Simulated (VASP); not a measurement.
# Si (a cell with a defect) in VASP: single point with PBE

Aim: the single point of Si (a cell with a defect) with PBE.

Everything below comes from runs of VASP 6.6.1. Logs are shortened: lines on timing, memory, paths and dates and some standing lists are left out, and cuts for length are marked.

## Step 1: The cell of the first run

The cell holds a defect, 17 atoms: a = 7.679 Å, b = 7.679 Å, c = 7.679 Å, α = 60.00°, β = 60.00°, γ = 60.00°.

## Step 2: Single point, PBE

INCAR reads:

```
SYSTEM = Si
PREC = Accurate
ENCUT = 400
EDIFF = 1E-6
ISMEAR = -1
SIGMA = 0.05
LREAL = .FALSE.
LASPH = .TRUE.
NELM = 120
ALGO = Normal
ISIF = 2
LWAVE = .FALSE.
LCHARG = .TRUE.
GGA = PE
LELF = .TRUE.
LVHAR = .TRUE.
NBANDS = 48
GGA_COMPAT = .FALSE.
```

KPOINTS reads:

```
Automatic mesh
0
G
  2 2 2
  0 0 0
```

POSCAR reads:

```
Si
1.0
    0.0000000000      5.4300000000      5.4300000000
    5.4300000000      0.0000000000      5.4300000000
    5.4300000000      5.4300000000      0.0000000000
Si
17
Direct
    0.0093566298     -0.0229822284      0.0094617864
    0.1265558011      0.1145160221      0.1267285451
    0.0127780847      0.0005440147      0.4984057090
    0.1504197974      0.1178686004      0.6154317680
   -0.0187144567      0.4836013812     -0.0185374770
    0.1069707182      0.6096267035      0.1072114180
    0.0092730203      0.5119069061      0.4746507366
    0.1265560773      0.6288476059      0.6123787293
    0.4982271639      0.0005441068      0.0129476059
    0.6152326888      0.1177676796      0.1506969613
    0.5177572744      0.0203907919      0.5180016575
    0.6437297422      0.1460174033      0.6439011971
    0.4743802026      0.5120140884      0.0094864641
    0.6122095764      0.6288578269      0.1267405157
    0.4982498158      0.5150719153      0.4984284530
    0.6152724678      0.6530903315      0.6153689687
    0.8118352670      0.3145498158      0.8123286372
```

Potentials or basis: VASP PAW PBE potentials, release 64 (Si).

The run is started by

```
$ cat potpaw_PBE.64/Si/POTCAR > POTCAR
$ mpirun -np 1 vasp_std > vasp.out
```

OUTCAR:

```text
SYSTEM = Si
   PREC = Accurate
   ENCUT = 400
   EDIFF = 1E-6
   ISMEAR = -1
   LREAL = .FALSE.
   LASPH = .TRUE.
   NELM = 120
   ISIF = 2
   GGA = PE

 ion  position               nearest neighbor table
   1  0.009  0.977  0.009-   6 2.33   2 2.33  17 2.40   4 2.47  10 2.47
   2  0.127  0.115  0.127-   5 2.33   1 2.33   9 2.33   3 2.33
   3  0.013  0.001  0.498-  12 2.33   4 2.33   2 2.33   8 2.33
   4  0.150  0.118  0.615-  11 2.33   3 2.33  17 2.40   1 2.47   7 2.47
   5  0.981  0.484  0.981-  14 2.33   8 2.33   2 2.33   6 2.37
   6  0.107  0.610  0.107-   1 2.33  13 2.33   7 2.33   5 2.37
   7  0.009  0.512  0.475-   6 2.33   8 2.33  17 2.40  16 2.47   4 2.47
   8  0.127  0.629  0.612-   5 2.33   7 2.33  15 2.33   3 2.33
   9  0.498  0.001  0.013-  12 2.33  10 2.33   2 2.33  14 2.33
  10  0.615  0.118  0.151-  11 2.33   9 2.33  17 2.40   1 2.47  13 2.48
  11  0.518  0.020  0.518-  16 2.33  10 2.33   4 2.33  12 2.37
  12  0.644  0.146  0.644-   9 2.33   3 2.33  15 2.33  11 2.37
  13  0.474  0.512  0.009-   6 2.33  14 2.33  17 2.40  16 2.47  10 2.48
  14  0.612  0.629  0.127-   5 2.33  13 2.33   9 2.33  15 2.33
  15  0.498  0.515  0.498-  12 2.33  16 2.33  14 2.33   8 2.33
  16  0.615  0.653  0.615-  11 2.33  15 2.33  17 2.40   7 2.47  13 2.47
  17  0.812  0.315  0.812-  10 2.40  13 2.40  16 2.40   1 2.40   4 2.40   7 2.40

  LATTYP: Found a face centered cubic cell.
 ALAT       =    10.8600000000

  Lattice vectors:

 A1 = (   0.0000000000,   5.4300000000,   5.4300000000)
 A2 = (   5.4300000000,   0.0000000000,   5.4300000000)
 A3 = (   5.4300000000,   5.4300000000,   0.0000000000)

Analysis of symmetry for initial positions (statically):
=====================================================================
 Subroutine PRICEL returns:
 Original cell was already a primitive cell.

 Routine SETGRP: Setting up the symmetry group for a
 face centered cubic supercell.

 Subroutine GETGRP returns: Found  1 space group operations
 (whereof  1 operations were pure point group operations)
 out of a pool of 48 trial point group operations.

The static configuration has the point symmetry C_1 .

Analysis of symmetry for dynamics (positions and initial velocities):
=====================================================================
 Subroutine PRICEL returns:
 Original cell was already a primitive cell.

 Routine SETGRP: Setting up the symmetry group for a
 face centered cubic supercell.

 Subroutine GETGRP returns: Found  1 space group operations
 (whereof  1 operations were pure point group operations)
 out of a pool of 48 trial point group operations.

The dynamic configuration has the point symmetry C_1 .

 Subroutine INISYM returns: Found  1 space group operations
 (whereof  1 operations are pure point group operations),
 and found     1 'primitive' translations

----------------------------------------------------------------------------------------

                                     Primitive cell

  volume of cell :     320.2060

  direct lattice vectors                    reciprocal lattice vectors
     0.000000000  5.430000000  5.430000000    -0.092081031  0.092081031  0.092081031
     5.430000000  0.000000000  5.430000000     0.092081031 -0.092081031  0.092081031
     5.430000000  5.430000000  0.000000000     0.092081031  0.092081031 -0.092081031

  length of vectors
     7.679179644  7.679179644  7.679179644     0.159489025  0.159489025  0.159489025

  position of ions in fractional coordinates (direct lattice)
     0.009356630  0.977017772  0.009461786
     0.126555801  0.114516022  0.126728545
     0.012778085  0.000544015  0.498405709
     0.150419797  0.117868600  0.615431768
     0.981285543  0.483601381  0.981462523
     0.106970718  0.609626703  0.107211418
[... 9 lines left out ...]
     0.615272468  0.653090332  0.615368969
     0.811835267  0.314549816  0.812328637

  ion indices of the primitive-cell ions
   primitive index   ion index
                 1           1
                 2           2
                 3           3
                 4           4
                 5           5
                 6           6
[... 9 lines left out ...]
                16          16
                17          17

----------------------------------------------------------------------------------------

 KPOINTS: Automatic mesh

Automatic generation of k-mesh.
 Grid dimensions read from file:
 generate k-points for:    2    2    2

 Generating k-lattice:

  Cartesian coordinates                     Fractional coordinates (reciprocal lattice)
    -0.046040516  0.046040516  0.046040516     0.500000000  0.000000000  0.000000000
     0.046040516 -0.046040516  0.046040516     0.000000000  0.500000000  0.000000000
     0.046040516  0.046040516 -0.046040516     0.000000000  0.000000000  0.500000000

  Length of vectors
     0.079744512  0.079744512  0.079744512

  Shift w.r.t. Gamma in fractional coordinates (k-lattice)
     0.000000000  0.000000000  0.000000000

 Subroutine IBZKPT returns following result:
 ===========================================

 Found      8 irreducible k-points:

 Following reciprocal coordinates:
            Coordinates               Weight
  0.000000  0.000000  0.000000      1.000000
  0.500000  0.000000  0.000000      1.000000
  0.000000  0.500000  0.000000      1.000000
  0.000000  0.000000  0.500000      1.000000
  0.500000  0.500000  0.500000      1.000000
  0.500000  0.500000  0.000000      1.000000
  0.000000  0.500000  0.500000      1.000000
  0.500000  0.000000  0.500000      1.000000
   k-points           NKPTS =      8   k-points in BZ     NKDIM =      8   number of bands    NBANDS=     48
   number of dos      NEDOS =    301   number of ions     NIONS =     17
   total plane-waves  NPLWV = 125000
   dimension x,y,z NGX =    50 NGY =   50 NGZ =   50
   dimension x,y,z NGXF=   100 NGYF=  100 NGZF=  100
   ions per type =              17
   NGX,Y,Z   is equivalent  to a cutoff of  10.82, 10.82, 10.82 a.u.
   NGXF,Y,Z  is equivalent  to a cutoff of  21.65, 21.65, 21.65 a.u.
 SYSTEM =  Si
   PREC   = accura    normal or accurate (medium, high low for compatibility)
   ISTART =      0    job   : 0-new  1-cont  2-samecut
   ICHARG =      2    charge: 1-file 2-atom 10-const
   ISPIN  =      1    spin polarized calculation?
   LNONCOLLINEAR =      F non collinear calculations
   LSORBIT =      F    spin-orbit coupling
   LASPH  =      T    aspherical Exc in radial PAW
   ENCUT  =  400.0 eV  29.40 Ry    5.42 a.u.  12.52 12.52 12.52*2*pi/ulx,y,z
   NELM   =    120;   NELMIN=  2; NELMDL= -5     # of ELM steps
   EDIFF  = 0.1E-05   stopping-criterion for ELM
   LREAL  =      F    real-space projection
   EDIFFG = 0.1E-04   stopping-criterion for IOM
   NSW    =      0    number of steps for IOM
   IBRION =     -1    ionic relax: 0-MD 1-quasi-New 2-CG
   NFREE  =      0    steps in history (QN), initial steepest desc. (CG)
   ISIF   =      2    stress and relaxation
   ISYM   =      2    0-nonsym 1-usesym 2-fastsym
   POTIM  = 0.5000    time-step for ionic-motion
   TEBEG  =    0.0;   TEEND  =   0.0 temperature during run
   PSTRESS=    0.0 pullay stress
   NELECT =      68.0000    total number of electrons
   NUPDOWN=      -1.0000    fix difference up-down
   EMIN   =  10.00;   EMAX   =-10.00  energy-range for DOS
   EFERMI =   0.00;   METHOD = LEGACY
   ISMEAR =    -1;   SIGMA  =   0.05  broadening in eV -4-tet -1-fermi 0-gaus
   EFERMI_NEDOS =   21; number of points for ismear=-14 and -15
   IALGO  =     38    algorithm
   IMIX   =      4    mixing-type and parameters
     AMIX     =   0.40;   BMIX     =  1.00
     AMIX_MAG =   1.60;   BMIX_MAG =  1.00
  volume/ion in A,a.u.               =      18.84       127.11
  Fermi-wavevector in a.u.,A,eV,Ry     =   0.976715  1.845724 12.979587  0.953973
  Thomas-Fermi vector in A             =   2.107356
   LORBIT       =      0    0 simple, 1 ext, 2 COOP (PROOUT), +10 PAW based schemes
   GGA     = PE    functional components
   LHFCALC =     F    Hartree Fock is set to
   AEXX    =    0.0000 exact exchange contribution
   IVDW    =     0    specifies the selected vdW correction
   LEPSILON=     F    determine dielectric tensor
   LRPA    =     F    only Hartree local field effects (RPA)
 non-spin polarized calculation
  energy-cutoff  :      400.00
  volume of cell :      320.21
 maximum number of plane-waves:      5817
   NGX = 25   NGY = 25   NGZ = 25

 number of electron      67.9999999 magnetization

 Free energy of the ion-electron system (eV)
  ---------------------------------------------------
  ext. energy  EPLUGINS =         0.00000000
  ---------------------------------------------------
  free energy    TOTEN  =       -87.68876493 eV

  energy without entropy =      -87.66019059  energy(sigma->0) =      -87.67447776

 E-fermi :   6.6995     XC(G=0):  -9.6923

 val. band max:        6.4876446219   @ k =   0.0000   0.5000   0.5000
 cond. band min:       6.7069417860   @ k =   0.5000   0.5000   0.5000
 fundamental gap:      0.2192971641
 Fermi energy:         6.6995269497

 k-point     1 :       0.0000    0.0000    0.0000
  band No.  band energies     occupation
      1      -6.2151      2.00000
      2      -3.8882      2.00000
      3      -3.6284      2.00000
      4      -3.6279      2.00000
      5      -3.3907      2.00000
      6      -2.5319      2.00000
[... 38 lines left out ...]
     45       8.7524      0.00000
     46       8.8278      0.00000

 k-point     2 :       0.5000    0.0000    0.0000
  band No.  band energies     occupation
      1      -5.7371      2.00000
      2      -4.9999      2.00000
      3      -3.6073      2.00000
      4      -3.4347      2.00000
      5      -3.1863      2.00000
      6      -3.0233      2.00000
[... 286 lines left out ...]
 k-point     8 :       0.5000    0.0000    0.5000
  band No.  band energies     occupation
      1      -5.6068      2.00000
      2      -4.7053      2.00000
      3      -4.0645      2.00000
      4      -3.8762      2.00000
      5      -3.7941      2.00000
      6      -3.6230      2.00000
[... 38 lines left out ...]
     45      10.4186      0.00000
     46      10.4265      0.00000
 [bands above 46 left out]

------------------------ aborting loop because EDIFF is reached ----------------------------------------

  FORCE on cell =-STRESS in cart. coord.  units (eV):
  Direction    XX          YY          ZZ          XY          YZ          ZX
  --------------------------------------------------------------------------------------
  -------------------------------------------------------------------------------------
  Total        9.4305934      9.4305815      9.4310773     -0.9083086     -0.9082391     -0.9095619
  in kB       47.1867556     47.1866962     47.1891768     -4.5447973     -4.5444495     -4.5510682
  external PRESSURE =      47.1875429 kB  Pullay stress =       0.0000000 kB

 VOLUME and BASIS-vectors are now :
 -----------------------------------------------------------------------------
  energy-cutoff  :      400.00
  volume of cell :      320.21
      direct lattice vectors                 reciprocal lattice vectors
     0.000000000  5.430000000  5.430000000    -0.092081031  0.092081031  0.092081031
     5.430000000  0.000000000  5.430000000     0.092081031 -0.092081031  0.092081031
     5.430000000  5.430000000  0.000000000     0.092081031  0.092081031 -0.092081031

 POSITION                                       TOTAL-FORCE (eV/Angst)
 -----------------------------------------------------------------------------------
      5.35658      0.10218      5.35601         0.001842     -0.003631      0.000649
      1.30996      1.37533      1.30902        -0.000508     -0.000478     -0.000811
      2.70930      2.77573      0.07234        -0.001426      0.000666     -0.000003
      3.98182      4.15857      1.45681         0.001157     -0.000111      0.000186
      7.95530     10.65772      7.95434         0.001803      0.000617      0.001940
      3.89243      1.16301      3.89112         0.002479      0.005203      0.002499
[... 9 lines left out ...]
      6.88773      6.68238      6.88721        -0.000310      0.001394     -0.002167
      6.11895      8.81921      6.11627        -0.002690      0.000376      0.006250
 -----------------------------------------------------------------------------------
    total drift:                               -0.000028      0.000063     -0.000017

  FREE ENERGIE OF THE ION-ELECTRON SYSTEM (eV)
  ---------------------------------------------------
  free  energy   TOTEN  =       -87.6887649279 eV

  energy  without entropy=      -87.6601905872  energy(sigma->0) =      -87.67447776
```

Wall time 70 s (1 thread of Intel Xeon 8481C, shared host); peak memory 0.34 GiB.

What came out:

```yaml
Free_energy: -87.6888 eV
Pressure: 4.7 GPa
Largest_force: 0.007 eV/Å
Band_gap_on_the_k_mesh: 0.04 eV
```

Forces in eV/Å, atoms in the order of the input:
```
Si   0.002 -0.004  0.001
Si  -0.001  0.000 -0.001
Si  -0.001  0.001  0.000
Si   0.001  0.000  0.000
Si   0.002  0.001  0.002
Si   0.002  0.005  0.002
Si   0.000  0.002 -0.006
Si   0.000 -0.001  0.002
Si   0.000  0.001 -0.001
Si   0.002 -0.001  0.000
Si  -0.004 -0.005 -0.004
Si   0.003  0.001  0.003
Si  -0.006  0.002 -0.002
Si   0.002 -0.001  0.000
Si   0.001 -0.003  0.000
Si   0.000  0.001 -0.002
Si  -0.003  0.000  0.006
```

Stress tensor (GPa, compression positive):
```
 4.72 -0.45 -0.46
-0.45  4.72 -0.45
-0.46 -0.45  4.72
```

Levels at points of the mesh, in eV from the valence-band top:
| k point | band 31 | band 32 | band 33 | band 34 | band 35 | band 36 | band 37 | band 38 |
| --- | --- | --- | --- | --- | --- | --- | --- | --- |
| (0.00, 0.00, 0.00) | -1.33 | -0.63 | -0.63 | -0.45 | 0.04 | 0.04 | 0.34 | 0.34 |
| (0.50, 0.00, 0.00) | -1.33 | -1.30 | -0.79 | -0.27 | 0.34 | 0.69 | 1.01 | 1.17 |
| (0.00, 0.50, 0.00) | -1.34 | -1.30 | -0.79 | -0.27 | 0.33 | 0.69 | 1.00 | 1.17 |
| (0.00, 0.00, 0.50) | -1.33 | -1.30 | -0.79 | -0.27 | 0.34 | 0.69 | 1.01 | 1.17 |
| (0.50, 0.50, 0.50) | -1.36 | -1.22 | -1.22 | 0.00 | 0.49 | 0.49 | 1.28 | 1.28 |
| (0.50, 0.50, 0.00) | -1.82 | -1.66 | -0.36 | -0.22 | 0.57 | 1.49 | 1.55 | 1.69 |
| (0.00, 0.50, 0.50) | -1.82 | -1.66 | -0.36 | -0.22 | 0.57 | 1.49 | 1.55 | 1.69 |
| (0.50, 0.00, 0.50) | -1.82 | -1.66 | -0.36 | -0.22 | 0.57 | 1.49 | 1.55 | 1.69 |

Caveat: the k points lie up to 0.50 Å⁻¹ apart.

The gap in the log of VASP goes by the Fermi energy; the results here count the filled bands.